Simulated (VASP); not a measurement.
# GaSb in VASP: a series of runs

GaSb is run at these levels: PBE+D3(BJ); tasks: single point.

Everything below comes from runs of VASP 6.6.1. Logs are shortened: lines on timing, memory, paths and dates and some standing lists are left out, and cuts for length are marked.

## (1) The cell of the first run

The cell holds a slab with vacuum, 4 atoms: a = 4.349 Å, b = 4.349 Å, c = 18.910 Å, α = 90.00°, β = 90.00°, γ = 120.00°.

## (2) Single point, PBE+D3(BJ) (layers slid over each other, then relaxed in part)

Input file INCAR:

```
SYSTEM = GaSb
  PREC = Accurate
  ENCUT = 400
  EDIFF = 1E-6
  ISMEAR = 0
  SIGMA = 0.05
  LREAL = .False.
  LASPH = .True.
  NELM = 120
  ALGO = Normal
  ISIF = 2
  LWAVE = .False.
  LCHARG = .True.
  LDIPOL = .True.
  IDIPOL = 3
  DIPOL = 0.5 0.5 0.352
  GGA = PE
  IVDW = 12
  LELF = .True.
  LVHAR = .True.
  LVACPOTAV = .True.
  NBANDS = 26
  GGA_COMPAT = .False.
  NELMDL = -8
```

Input file KPOINTS:

```
regular mesh
0
Gamma
  6 6 1
  0 0 0
```

Input file POSCAR:

```
GaSb
1.0
    4.3491655207      0.0000000000      0.0000000000
   -2.1745827604      3.7664878262      0.0000000000
    0.0000000000      0.0000000000     18.9102906451
Ga Sb
2 2
Direct
    0.3333333333      0.6666666667      0.2869040609
    1.3333333333      0.6666666667      0.4630882925
    0.6666666667      0.3333333333      0.2379656709
    1.0000000000      1.0000000000      0.4188800944
```

Potentials or basis: VASP PAW PBE potentials, release 64 (Ga_d, Sb).

On the command line:

```sh
cat potpaw_PBE.64/Ga_d/POTCAR potpaw_PBE.64/Sb/POTCAR > POTCAR
mpirun -np 1 vasp_std > vasp.out
```

OUTCAR:

```text
SYSTEM = GaSb
   PREC = Accurate
   ENCUT = 400
   EDIFF = 1E-6
   ISMEAR = 0
   LREAL = .False.
   LASPH = .True.
   NELM = 120
   ISIF = 2
   GGA = PE
   IVDW = 12
   NELMDL = -8
 IVDW          = 12

 ion  position               nearest neighbor table
   1  0.333  0.667  0.287-   3 2.68   3 2.68   3 2.68
   2  0.333  0.667  0.463-   4 2.65   4 2.65   4 2.65
   3  0.667  0.333  0.238-   1 2.68   1 2.68   1 2.68
   4  0.000  0.000  0.419-   2 2.65   2 2.65   2 2.65

  LATTYP: Found a hexagonal cell.
 ALAT       =     4.3491655207
 C/A-ratio  =     4.3480273526

  Lattice vectors:

 A1 = (   4.3491655207,   0.0000000000,   0.0000000000)
 A2 = (  -2.1745827604,   3.7664878262,   0.0000000000)
 A3 = (   0.0000000000,   0.0000000000,  18.9102906451)

Analysis of symmetry for initial positions (statically):
=====================================================================
 Subroutine PRICEL returns:
 Original cell was already a primitive cell.

 Routine SETGRP: Setting up the symmetry group for a
 hexagonal supercell.

 Subroutine GETGRP returns: Found  6 space group operations
 (whereof  6 operations were pure point group operations)
 out of a pool of 24 trial point group operations.

The static configuration has the point symmetry C_3v.

Analysis of symmetry for dynamics (positions and initial velocities):
=====================================================================
 Subroutine PRICEL returns:
 Original cell was already a primitive cell.

 Routine SETGRP: Setting up the symmetry group for a
 hexagonal supercell.

 Subroutine GETGRP returns: Found  6 space group operations
 (whereof  6 operations were pure point group operations)
 out of a pool of 24 trial point group operations.

The dynamic configuration has the point symmetry C_3v.

 Subroutine INISYM returns: Found  6 space group operations
 (whereof  6 operations are pure point group operations),
 and found     1 'primitive' translations

----------------------------------------------------------------------------------------

                                     Primitive cell

  volume of cell :     309.7710

  direct lattice vectors                    reciprocal lattice vectors
     4.349165521  0.000000000  0.000000000     0.229929166  0.132749666  0.000000000
    -2.174582760  3.766487826  0.000000000     0.000000000  0.265499332  0.000000000
     0.000000000  0.000000000 18.910290645     0.000000000  0.000000000  0.052881260

  length of vectors
     4.349165521  4.349165521 18.910290645     0.265499332  0.265499332  0.052881260

  position of ions in fractional coordinates (direct lattice)
     0.333333333  0.666666667  0.286904061
     0.333333333  0.666666667  0.463088292
     0.666666667  0.333333333  0.237965671
     0.000000000  0.000000000  0.418880094

  ion indices of the primitive-cell ions
   primitive index   ion index
                 1           1
                 2           2
                 3           3
                 4           4

----------------------------------------------------------------------------------------

 KPOINTS: regular mesh

Automatic generation of k-mesh.
 Grid dimensions read from file:
 generate k-points for:    6    6    1

 Generating k-lattice:

  Cartesian coordinates                     Fractional coordinates (reciprocal lattice)
     0.038321528  0.022124944  0.000000000     0.166666667 -0.000000000  0.000000000
     0.000000000  0.044249889  0.000000000     0.000000000  0.166666667  0.000000000
     0.000000000  0.000000000  0.052881260     0.000000000  0.000000000  1.000000000

  Length of vectors
     0.044249889  0.044249889  0.052881260

  Shift w.r.t. Gamma in fractional coordinates (k-lattice)
     0.000000000  0.000000000  0.000000000

 Subroutine IBZKPT returns following result:
 ===========================================

 Found      7 irreducible k-points:

 Following reciprocal coordinates:
            Coordinates               Weight
  0.000000  0.000000  0.000000      1.000000
  0.166667 -0.000000  0.000000      6.000000
  0.333333 -0.000000  0.000000      6.000000
  0.500000 -0.000000  0.000000      3.000000
  0.166667  0.166667  0.000000      6.000000
  0.333333  0.166667  0.000000     12.000000
  0.333333  0.333333  0.000000      2.000000
   k-points           NKPTS =      7   k-points in BZ     NKDIM =      7   number of bands    NBANDS=     26
   number of dos      NEDOS =    301   number of ions     NIONS =      4
   total plane-waves  NPLWV =  98784
   dimension x,y,z NGX =    28 NGY =   28 NGZ =  126
   dimension x,y,z NGXF=    56 NGYF=   56 NGZF=  252
   ions per type =               2   2
   NGX,Y,Z   is equivalent  to a cutoff of  10.70, 10.70, 11.08 a.u.
   NGXF,Y,Z  is equivalent  to a cutoff of  21.41, 21.41, 22.15 a.u.
 SYSTEM =  GaSb
   PREC   = accura    normal or accurate (medium, high low for compatibility)
   ISTART =      0    job   : 0-new  1-cont  2-samecut
   ICHARG =      2    charge: 1-file 2-atom 10-const
   ISPIN  =      1    spin polarized calculation?
   LNONCOLLINEAR =      F non collinear calculations
   LSORBIT =      F    spin-orbit coupling
   LASPH  =      T    aspherical Exc in radial PAW
   ENCUT  =  400.0 eV  29.40 Ry    5.42 a.u.   7.09  7.09 30.84*2*pi/ulx,y,z
   NELM   =    120;   NELMIN=  2; NELMDL= -8     # of ELM steps
   EDIFF  = 0.1E-05   stopping-criterion for ELM
   LREAL  =      F    real-space projection
   EDIFFG = 0.1E-04   stopping-criterion for IOM
   NSW    =      0    number of steps for IOM
   IBRION =     -1    ionic relax: 0-MD 1-quasi-New 2-CG
   NFREE  =      0    steps in history (QN), initial steepest desc. (CG)
   ISIF   =      2    stress and relaxation
   ISYM   =      2    0-nonsym 1-usesym 2-fastsym
   POTIM  = 0.5000    time-step for ionic-motion
   TEBEG  =    0.0;   TEEND  =   0.0 temperature during run
   PSTRESS=    0.0 pullay stress
   NELECT =      36.0000    total number of electrons
   NUPDOWN=      -1.0000    fix difference up-down
   EMIN   =  10.00;   EMAX   =-10.00  energy-range for DOS
   EFERMI =   0.00;   METHOD = LEGACY
   ISMEAR =     0;   SIGMA  =   0.05  broadening in eV -4-tet -1-fermi 0-gaus
   EFERMI_NEDOS =   21; number of points for ismear=-14 and -15
   IALGO  =     38    algorithm
   IMIX   =      4    mixing-type and parameters
     AMIX     =   0.40;   BMIX     =  1.00
     AMIX_MAG =   1.60;   BMIX_MAG =  1.00
  volume/ion in A,a.u.               =      77.44       522.61
  Fermi-wavevector in a.u.,A,eV,Ry     =   0.798906  1.509713  8.683919  0.638250
  Thomas-Fermi vector in A             =   1.905907
   LORBIT       =      0    0 simple, 1 ext, 2 COOP (PROOUT), +10 PAW based schemes
   GGA     = PE    functional components
   LHFCALC =     F    Hartree Fock is set to
   AEXX    =    0.0000 exact exchange contribution
   IVDW    =    12    specifies the selected vdW correction
   LEPSILON=     F    determine dielectric tensor
   LRPA    =     F    only Hartree local field effects (RPA)
 non-spin polarized calculation
 Gauss-broadening in eV      SIGMA  =   0.05
  energy-cutoff  :      400.00
  volume of cell :      309.77
 maximum number of plane-waves:      5661
   NGX = 15   NGY = 15   NGZ = 61

 number of electron      35.9999988 magnetization

 dipolmoment           0.000000      0.000000     -0.063302 electrons x Angstroem

 Free energy of the ion-electron system (eV)
  ---------------------------------------------------
  ext. energy  EPLUGINS =         0.00000000
  ---------------------------------------------------
  free energy    TOTEN  =       -13.26797613 eV

  energy without entropy =      -13.26797523  energy(sigma->0) =      -13.26797568

 E-fermi :  -1.3601     XC(G=0):  -4.0780

 val. band max:       -1.5118759082   @ k =   0.1667  -0.0000   0.0000
 cond. band min:      -1.2171317427   @ k =   0.0000   0.0000   0.0000
 fundamental gap:      0.2947441654
 Fermi energy:        -1.3600762732

 k-point     1 :       0.0000    0.0000    0.0000
  band No.  band energies     occupation
      1     -16.0421      2.00000
      2     -15.9992      2.00000
      3     -15.9992      2.00000
      4     -15.9407      2.00000
      5     -15.9407      2.00000
      6     -15.8762      2.00000
[... 18 lines left out ...]
     25       2.6977      0.00000
     26       2.9635      0.00000

 k-point     2 :       0.1667   -0.0000    0.0000
  band No.  band energies     occupation
      1     -16.0391      2.00000
      2     -16.0039      2.00000
      3     -15.9993      2.00000
      4     -15.9428      2.00000
      5     -15.9370      2.00000
      6     -15.8737      2.00000
[... 18 lines left out ...]
     25       3.3742      0.00000
     26       3.5259      0.00000

 k-point     3 :       0.3333   -0.0000    0.0000
  band No.  band energies     occupation
      1     -16.0334      2.00000
      2     -16.0128      2.00000
      3     -15.9998      2.00000
      4     -15.9470      2.00000
      5     -15.9293      2.00000
      6     -15.8709      2.00000
[... 18 lines left out ...]
     25       4.1396      0.00000
     26       4.7336      0.00000

 k-point     4 :       0.5000   -0.0000    0.0000
  band No.  band energies     occupation
      1     -16.0313      2.00000
      2     -16.0165      2.00000
      3     -16.0001      2.00000
      4     -15.9490      2.00000
      5     -15.9254      2.00000
      6     -15.8715      2.00000
[... 18 lines left out ...]
     25       4.4907      0.00000
     26       5.2382      0.00000

 k-point     5 :       0.1667    0.1667    0.0000
  band No.  band energies     occupation
      1     -16.0345      2.00000
      2     -16.0104      2.00000
      3     -16.0001      2.00000
      4     -15.9453      2.00000
      5     -15.9319      2.00000
      6     -15.8707      2.00000
[... 18 lines left out ...]
     25       3.8612      0.00000
     26       4.0088      0.00000

 k-point     6 :       0.3333    0.1667    0.0000
  band No.  band energies     occupation
      1     -16.0297      2.00000
      2     -16.0167      2.00000
      3     -16.0012      2.00000
      4     -15.9475      2.00000
      5     -15.9271      2.00000
      6     -15.8697      2.00000
[... 18 lines left out ...]
     25       4.3543      0.00000
     26       5.1298      0.00000

 k-point     7 :       0.3333    0.3333    0.0000
  band No.  band energies     occupation
      1     -16.0257      2.00000
      2     -16.0201      2.00000
      3     -16.0026      2.00000
      4     -15.9469      2.00000
      5     -15.9271      2.00000
      6     -15.8683      2.00000
[... 18 lines left out ...]
     25       5.0087      0.00000
     26       5.0160      0.00000

------------------------ aborting loop because EDIFF is reached ----------------------------------------

 Edisp (eV)   -0.91676

 E8    (eV) :    -0.4496

  FORCE on cell =-STRESS in cart. coord.  units (eV):
  Direction    XX          YY          ZZ          XY          YZ          ZX
  --------------------------------------------------------------------------------------
  -------------------------------------------------------------------------------------
  Total      -1.30805    -1.30805    -0.10389     0.00000     0.00000     0.00000
  in kB      -6.76540    -6.76540    -0.53733     0.00000     0.00000     0.00000
  external pressure =       -4.69 kB  Pullay stress =        0.00 kB

 VOLUME and BASIS-vectors are now :
 -----------------------------------------------------------------------------
  energy-cutoff  :      400.00
  volume of cell :      309.77
      direct lattice vectors                 reciprocal lattice vectors
     4.349165521  0.000000000  0.000000000     0.229929166  0.132749666  0.000000000
    -2.174582760  3.766487826  0.000000000     0.000000000  0.265499332  0.000000000
     0.000000000  0.000000000 18.910290645     0.000000000  0.000000000  0.052881260

 POSITION                                       TOTAL-FORCE (eV/Angst)
 -----------------------------------------------------------------------------------
     -0.00000      2.51099      5.42544         0.000000      0.000000      0.021224
     -0.00000      2.51099      8.75713        -0.000000      0.000000      0.013061
      2.17458      1.25550      4.50000         0.000000      0.000000     -0.017619
      0.00000      0.00000      7.92114         0.000000     -0.000000     -0.016666
 -----------------------------------------------------------------------------------
    total drift:                               -0.000002      0.000002     -0.002006

  FREE ENERGIE OF THE ION-ELECTRON SYSTEM (eV)
  ---------------------------------------------------
  free  energy   TOTEN  =       -14.1847333145 eV

  energy  without entropy=      -14.1847324055  energy(sigma->0) =      -14.18473286

 vacuum level on the upper side and lower side of the slab         3.037         3.735
```

Wall time 98 s (1 thread of Intel Xeon 8481C, shared host); peak memory 0.3 GiB.

What came out:

```
Free energy                : -14.1847 eV
Largest force              : 0.021 eV/Å
Band gap on the k mesh     : zero (bands 18 and 19 overlap by 0.42 eV)
Dispersion energy per atom : -0.229 eV
```

Forces on the atoms (eV/Å):
```
Ga   0.000  0.000  0.021
Ga   0.000  0.000  0.013
Sb   0.000  0.000 -0.018
Sb   0.000  0.000 -0.017
```

Caveat: the cell differs from its parent crystal (layers slid over each other, then relaxed in part); spin-orbit coupling is left out, which moves the levels of the heavy elements.

## (3) Single point, PBE+D3(BJ)

Input file INCAR:

```
ALGO     = Normal         # electronic algorithm
DIPOL    = 0.5 0.5 0.358
EDIFF    = 1E-6           # SCF threshold, eV
ENCUT    = 400            # plane-wave cutoff, eV
GGA      = PE             # functional
GGA_COMPAT= F            
IDIPOL   = 3            
ISIF     = 2              # what is computed and relaxed
ISMEAR   = 0              # smearing method
IVDW     = 12             # dispersion correction
LASPH    = T              # aspherical terms in the spheres
LCHARG   = F              # write CHGCAR
LDIPOL   = T            
LREAL    = F              # projectors in reciprocal space
LWAVE    = F              # write WAVECAR
NBANDS   = 26             # bands
NELM     = 120            # most SCF steps
NELMDL   = -8           
PREC     = Accurate       # precision mode
SIGMA    = 0.05           # smearing width, eV
```

Input file KPOINTS:

```
k-points
0
Gamma
  6 6 1
```

Input file POSCAR:

```
GaSb
1.0
    4.3491655207      0.0000000000      0.0000000000
   -2.1745827604      3.7664878262      0.0000000000
    0.0000000000      0.0000000000     18.9102906451
Ga Sb
2 2
Direct
    0.3333333333      0.6666666667      0.2847523940
    0.6666666667      0.3333333333      0.4740108399
    0.6666666667      0.3333333333      0.2379656709
    0.3333333333      0.6666666667      0.4344145428
```

Potentials or basis: VASP PAW PBE potentials, release 64 (Ga_d, Sb).

On the command line:

```sh
cat potpaw_PBE.64/Ga_d/POTCAR potpaw_PBE.64/Sb/POTCAR > POTCAR
mpirun -np 1 vasp_std > vasp.out
```

Run time: 58 s. Hardware: 1 thread of Intel Xeon 8481C, shared host; peak memory 0.31 GiB.

It converged, with:

* Free energy: -14.2199 eV
* Largest force: 0.017 eV/Å
* Band gap on the k mesh: zero (bands 18 and 19 overlap by 0.08 eV)
* Dispersion energy per atom: -0.219 eV

Forces on the atoms (eV/Å):
```
Ga   0.000  0.000  0.011
Ga   0.000  0.000  0.017
Sb   0.000  0.000 -0.014
Sb   0.000  0.000 -0.014
```

Levels at points of the mesh, in eV from the Fermi level:
| k point | band 15 | band 16 | band 17 | band 18 | band 19 | band 20 | band 21 | band 22 |
| --- | --- | --- | --- | --- | --- | --- | --- | --- |
| (0.00, 0.00, 0.00) | -1.08 | -1.08 | 0.07 | 0.07 | 0.10 | 0.93 | 1.81 | 3.05 |
| (0.50, 0.00, 0.00) | -2.54 | -2.40 | -1.24 | -0.62 | -0.01 | 1.23 | 1.79 | 3.10 |

Caveat: spin-orbit coupling is left out, which moves the levels of the heavy elements.

The gap in the log of VASP goes by the Fermi energy; the results here count the filled bands.